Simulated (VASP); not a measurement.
Input of a VASP 6.6.1 run:

File INCAR:

```
SYSTEM = Ti3Te3Mo2
PREC = Accurate
ENCUT = 500
EDIFF = 1E-6
ISMEAR = 0
SIGMA = 0.2
LREAL = .False.
LASPH = .True.
NELM = 120
ALGO = Normal
ISIF = 2
LWAVE = .False.
LCHARG = .False.
GGA = PE
NBANDS = 51
GGA_COMPAT = .False.
```

KPOINTS

```
Automatic mesh
0
Gamma
  3 3 3
  0 0 0
```

Contents of POSCAR:

```
Ti3Te3Mo2
1.0
    3.6341058812      2.0981520105      3.2960394667
   -3.6341058812      2.0981520105      3.2960394667
    0.0000000000     -4.1963040159      3.2960394700
Ti Te Mo
3 3 2
Direct
    0.2539395770      0.0000000000      0.7460604230
    0.7460604230      0.2539395770      0.0000000000
    0.0000000000      0.7460604230      0.2539395770
    0.2166352296      0.5000000000      0.7833647704
    0.7833647704      0.2166352296      0.5000000000
    0.5000000000      0.7833647704      0.2166352296
    0.7213509311      0.7213509311      0.7213509311
    0.2786490689      0.2786490689      0.2786490689
```

Potentials or basis: VASP PAW PBE potentials, release 64 (Ti_sv, Te, Mo_sv).

Command:

```bash
$ cat potpaw_PBE.64/Ti_sv/POTCAR potpaw_PBE.64/Te/POTCAR potpaw_PBE.64/Mo_sv/POTCAR > POTCAR
$ mpirun -np 1 vasp_std > vasp.out
```

(1) Estimate the pressure.

(2) Predict the largest force.

(3) Predict the band gap on the k mesh.

Answers

(1) 0.2 GPa.

(2) 0.045 eV/Å.

(3) zero (bands 41 and 42 overlap by 0.07 eV).

Caveat: the k points lie up to 0.39 Å⁻¹ apart; spin-orbit coupling is left out, which moves the levels of the heavy elements.

Cost: the PBE single point behind this (8 atoms in its input) took 86 s (wall time) on one MPI rank of Intel Xeon (Emerald Rapids). The host was shared with other jobs.
